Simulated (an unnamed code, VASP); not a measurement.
**Two plane-wave programs on PbS**

Contents of INCAR:

```
SYSTEM = PbS
  PREC = Accurate
  ENCUT = 520
  EDIFF = 1E-7
  ISMEAR = 0
  SIGMA = 0.03
  LREAL = .FALSE.
  LASPH = .TRUE.
  NELM = 100
  ALGO = Normal
  ISIF = 2
  LWAVE = .FALSE.
  LCHARG = .FALSE.
  GGA = PE
  IVDW = 12
  NBANDS = 50
```

The input KPOINTS:

```
Automatic mesh
0
G
  8 8 3
  0 0 0
```

File POSCAR:

```
PbS
1.0
   -2.9671314639     -2.9671314639      0.0000000000
    2.9671314639     -2.9671314639      0.0000000000
   -0.8901394392     -0.8901394392     11.8685258554
Pb S
4 4
Direct
    0.4625000000      0.5000000000      0.1250000000
   -0.1125000000      0.0000000000      0.3750000000
    0.3125000000      0.5000000000      0.6250000000
   -0.2625000000      0.0000000000      0.8750000000
   -0.0375000000      0.0000000000      0.1250000000
    0.3875000000      0.5000000000      0.3750000000
   -0.1875000000      0.0000000000      0.6250000000
    0.2375000000      0.5000000000      0.8750000000
```

Input for the unnamed code:

```yaml
crystal:
  lattice:
    - [-2.9671314639, -2.9671314639, 0.0]
    - [2.9671314639, -2.9671314639, 0.0]
    - [-0.8901394392, -0.8901394392, 11.8685258554]
  atoms:
    - { symbol: Pb, position: [0.4625, 0.5, 0.125] }
    - { symbol: Pb, position: [-0.1125, 0.0, 0.375] }
    - { symbol: Pb, position: [0.3125, 0.5, 0.625] }
    - { symbol: Pb, position: [-0.2625, 0.0, 0.875] }
    - { symbol: S, position: [-0.0375, 0.0, 0.125] }
    - { symbol: S, position: [0.3875, 0.5, 0.375] }
    - { symbol: S, position: [-0.1875, 0.0, 0.625] }
    - { symbol: S, position: [0.2375, 0.5, 0.875] }
basis:
  ecutwfc: 420
kpoints:
  mp_grid: { grid: [8, 8, 3] }
hamiltonian:
  xc: pbe
  dispersion: d3bj
scf:
  occupations: { method: gaussian, width: 0.03 }
output:
  forces: true
  stress: true
  eigenvalues: true
```

Alike in both runs: task single point; functional PBE; dispersion D3(BJ); k mesh 8 × 8 × 3; occupations gaussian, width 0.03 eV; no spin polarisation.

```csv
,VASP,unnamed code
version,VASP 6.6.1,unnamed code
potentials or method,"VASP PAW PBE potentials, release 64 (Pb_d, S)","scalar-relativistic, plane waves, PAW"
plane-wave cutoff (eV),520,420
valence electrons in the cell,80,80
```

|  | VASP | unnamed code | unnamed code less VASP |
| --- | --- | --- | --- |
| gap on the k mesh at the Fermi level (eV) | 0.53 | 0.53 | -0.001 |
| least direct gap on the mesh (eV) | 0.64 | 0.64 | -0.002 |
| pressure (GPa) | -0.8 | -0.7 | +0.07 |
| traceless stress, the component that is largest in VASP (GPa) | -0.66 | -0.66 | +0.001 |
| rms of the force components (eV/Å) | 0.160 | 0.160 | 0.0000 |

Atom by atom the forces differ by 0.001 eV/Å (rms over components).

Neither program's run includes spin-orbit coupling.

Time and hardware:

- unnamed code: 14 s of wall time on 2 threads of an Intel Xeon at 2.8 GHz (Skylake/Cascade Lake), started by `dft run input.yaml --threads 2 --pin off --max-ram 5120MiB --backend cpu --events-out ev --progress --plain --runs-dir out`.

Each run was timed once on a shared host, so it is rough. A time includes anything else that the run computed. The unnamed code was a development build. These times show the scale of the cost.
